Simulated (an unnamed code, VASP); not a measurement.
One calculation of SiO2, two programs

INCAR

```
SYSTEM = SiO2
PREC = Accurate
ENCUT = 520
EDIFF = 1E-6
ISMEAR = 0
SIGMA = 0.05
LREAL = .False.
LASPH = .True.
NELM = 80
ALGO = Normal
ISIF = 2
LWAVE = .False.
LCHARG = .True.
GGA = CA
LELF = .True.
LVHAR = .True.
NBANDS = 25
```

File KPOINTS:

```
Automatic mesh
0
Gamma
  6 6 8
  0 0 0
```

POSCAR

```
SiO2
1.0
    4.1801000000      0.0000000000      0.0000000000
    0.0000000000      4.1801000000      0.0000000000
    0.0000000000      0.0000000000      2.6613102772
Si O
2 4
Direct
    0.5000000000      0.5000000000      0.5000000000
    0.0000000000      0.0000000000      0.0000000000
    0.6944252994      0.6944252994      0.0000000000
    0.1944252994      0.8055747006      0.5000000000
    0.3055747006      0.3055747006      0.0000000000
    0.8055747006      0.1944252994      0.5000000000
```

Input for the unnamed code:

```yaml
crystal:
  lattice:
    - [4.1801, 0.0, 0.0]
    - [0.0, 4.1801, 0.0]
    - [0.0, 0.0, 2.6613102772]
  atoms:
    - { symbol: Si, position: [0.5, 0.5, 0.5] }
    - { symbol: Si, position: [0.0, 0.0, 0.0] }
    - { symbol: O, position: [0.6944252994, 0.6944252994, 0.0] }
    - { symbol: O, position: [0.1944252994, 0.8055747006, 0.5] }
    - { symbol: O, position: [0.3055747006, 0.3055747006, 0.0] }
    - { symbol: O, position: [0.8055747006, 0.1944252994, 0.5] }
basis:
  ecutwfc: 520.0
kpoints:
  mp_grid: { grid: [6, 6, 8] }
hamiltonian:
  xc: lda
  pseudopotentials: { kind: paw, paw: { folder: soft_1 } }
scf:
  occupations: { method: gaussian, width: 0.05 }
output:
  forces: true
  stress: true
  eigenvalues: true
```

Alike in both runs: task single point; functional LDA; k mesh 6 × 6 × 8; occupations gaussian, width 0.05 eV; no spin polarisation.

|  | VASP | unnamed code |
| --- | --- | --- |
| version | VASP 6.6.1 | unnamed code |
| potentials or method | VASP PAW LDA potentials, release 64 (Si, O), cutoff 520 eV | scalar-relativistic, plane waves, PAW |
| valence electrons in the cell | 32 | 32 |

```tsv
	VASP	unnamed code	unnamed code less VASP
gap on the k mesh at the Fermi level (eV)	5.62	5.62	0.000
least direct gap on the mesh (eV)	5.62	5.62	0.000
pressure (GPa)	-2.6	-3.7	-1.04
traceless stress, the component that is largest in VASP (GPa)	2.02	1.36	-0.661
rms of the force components (eV/Å)	0.037	0.053	+0.0167
```

LDA's correlation is that of Perdew and Zunger in VASP and of Perdew and Wang (1992) in the unnamed code. Atom by atom the forces differ by 0.017 eV/Å (rms over components).

Time and hardware:

|  | unnamed code | VASP |
| --- | --- | --- |
| wall time | 4.1 s | not given |
| run on | 2 threads | 1 core |
| processor | Arm Neoverse N1 | Intel Xeon Platinum 8259CL (Skylake/Cascade Lake) |
| launch command | `dft run input.yaml --threads 2 --pin off --max-ram 4096MiB --backend cpu --events-out ev --progress --plain --runs-dir out` | `mpirun -np 1 vasp_std > vasp.out` |

Each run was timed once on a host shared with other jobs, which can slow it. A time includes anything else that the run computed. The unnamed code was a development build.
